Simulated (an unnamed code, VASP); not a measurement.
# Si2As: VASP beside the unnamed code

Contents of INCAR:

```
SYSTEM = Si2As
PREC     = Accurate       ! precision mode
ENCUT    = 520            ! plane-wave cutoff, eV
EDIFF    = 1E-6           ! SCF threshold, eV
ISMEAR   = 0              ! smearing method
SIGMA    = 0.1            ! smearing width, eV
LREAL    = .FALSE.        ! projectors in reciprocal space
LASPH    = .TRUE.         ! aspherical terms in the spheres
NELM     = 100            ! most SCF steps
ALGO     = Normal         ! electronic algorithm
ISIF     = 2              ! what is computed and relaxed
LWAVE    = .FALSE.        ! write WAVECAR
LCHARG   = .TRUE.         ! write CHGCAR
GGA      = PE             ! functional
LELF     = .TRUE.         ! ELF
LVHAR    = .TRUE.       
NBANDS   = 22             ! bands
```

KPOINTS

```
regular mesh
0
G
  6 4 4
  0 0 0
```

POSCAR

```
Si2As
1.0
    3.5864030888      0.0000000000      0.0000000000
    0.0000000000      5.8146046588      0.0000000000
    0.0000000000      0.0000000000      5.0635254779
Si As
4 2
Direct
    0.0000000000      0.8090000000      0.3610000000
    0.0000000000      0.1910000000      0.3610000000
    0.5000000000      0.3090000000      0.6390000000
    0.5000000000      0.6910000000      0.6390000000
    0.0000000000      0.0000000000      0.8492000000
    0.5000000000      0.5000000000      0.1508000000
```

Input for the unnamed code:

```yaml
crystal:
  lattice:
    - [3.5864030888, 0.0, 0.0]
    - [0.0, 5.8146046588, 0.0]
    - [0.0, 0.0, 5.0635254779]
  atoms:
    - { symbol: Si, position: [0.0, 0.809, 0.361] }
    - { symbol: Si, position: [0.0, 0.191, 0.361] }
    - { symbol: Si, position: [0.5, 0.309, 0.639] }
    - { symbol: Si, position: [0.5, 0.691, 0.639] }
    - { symbol: As, position: [0.0, 0.0, 0.8492] }
    - { symbol: As, position: [0.5, 0.5, 0.1508] }
basis:
  ecutwfc: 420
kpoints:
  mp_grid: { grid: [6, 4, 4] }
hamiltonian:
  xc: pbe
scf:
  occupations: { method: gaussian, width: 0.1 }
  lower_state_search: "off"
output:
  forces: true
  stress: true
  eigenvalues: true
```

Alike in both runs: task single point; functional PBE; k mesh 6 × 4 × 4; occupations gaussian, width 0.1 eV; no spin polarisation.

```csv
,VASP,unnamed code
version,VASP 6.6.1,unnamed code
potentials or method,"VASP PAW PBE potentials, release 64 (Si, As)","scalar-relativistic, plane waves, PAW"
plane-wave cutoff (eV),520,420
valence electrons in the cell,26,46
```

```tsv
	VASP	unnamed code	unnamed code less VASP
gap on the k mesh at the Fermi level (eV)	none	none	-
pressure (GPa)	8.1	8.0	-0.04
traceless stress, the component that is largest in VASP (GPa)	6.43	6.50	+0.064
rms of the force components (eV/Å)	0.858	0.864	+0.0057
```

Atom by atom the forces differ by 0.008 eV/Å (rms over components). A gap of «none» marks a metal or a gap that the smearing closes. VASP's potentials hold 26 valence electrons a cell and the unnamed code's 46, so a difference there can come from the potentials and not from the codes.

Time and hardware:

|  | VASP | unnamed code |
| --- | --- | --- |
| wall time | not given | 7.8 s |
| run on | 1 core | 1 thread |
| processor | Intel Xeon Platinum 8559C (Emerald Rapids) | Arm Neoverse V1 |
| launch command | `mpirun -np 1 vasp_std > vasp.out` | `dft run input.yaml --threads 1 --pin off --max-ram 2560MiB --backend cpu --events-out ev --progress --plain --runs-dir out` |

Each time is that of a single run on a shared host, so it is rough. A time includes anything else that the run computed. The unnamed code was a development build. These times show the scale of the cost.
